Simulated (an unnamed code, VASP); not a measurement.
One calculation of Mg5O, two programs

```xyz
6
Lattice="3.1177 0.0000 0.0000 -1.5588 2.7000 0.0000 0.0000 0.0000 12.9803" Properties=species:S:1:pos:R:3 pbc="T T T"
Mg    1.5588    0.9000   10.3848
Mg    0.0000    0.0000    0.0000
Mg    1.5588    0.9000    2.5955
Mg    0.0000    0.0000    5.1697
Mg    0.0000    0.0000    7.8106
O     1.5588    0.9000    6.4902
```

Change from the starting cell: species swapped into the MgHg5 type (P-6m2, No. 187).

Alike in both runs: functional PBE; k mesh 6 × 6 × 2; occupations gaussian, width 0.2 eV; no spin polarisation.

The unnamed code relaxed the structure, and its values are those at the end. VASP's run is a single point on that final structure, the one shown.

|  | VASP | unnamed code |
| --- | --- | --- |
| version | VASP 6.6.1 | unnamed code |
| potentials or method | VASP PAW PBE potentials, release 64 (Mg, O), cutoff 600 eV | scalar-relativistic, plane waves, PAW |
| valence electrons in the cell | 16 | 56 |

```csv
,VASP,unnamed code,unnamed code less VASP
gap on the k mesh at the Fermi level (eV),none,none,-
pressure (GPa),-0.2,0.1,+0.27
rms of the force components (eV/Å),0.004,0.000,-0.0034
```

A gap of «none» marks a metal or a gap that the smearing closes. VASP's potentials hold 16 valence electrons a cell and the unnamed code's 56, so a difference there can come from the potentials and not from the codes.

The k mesh is coarse, so the values compare programs but aren't converged.

Run times:

- unnamed code: 19 s of wall time on 1 thread of an Intel Xeon 6975P-C (Granite Rapids), started by `dft run input.yaml --threads 1 --pin off --max-ram 2560MiB --backend cpu --events-out ev --progress --plain --runs-dir out`.

Each run was timed once on a shared host, so it is rough. The unnamed code's time covers its whole relaxation, of 10 steps. The unnamed code was a development build. These times show the scale of the cost.
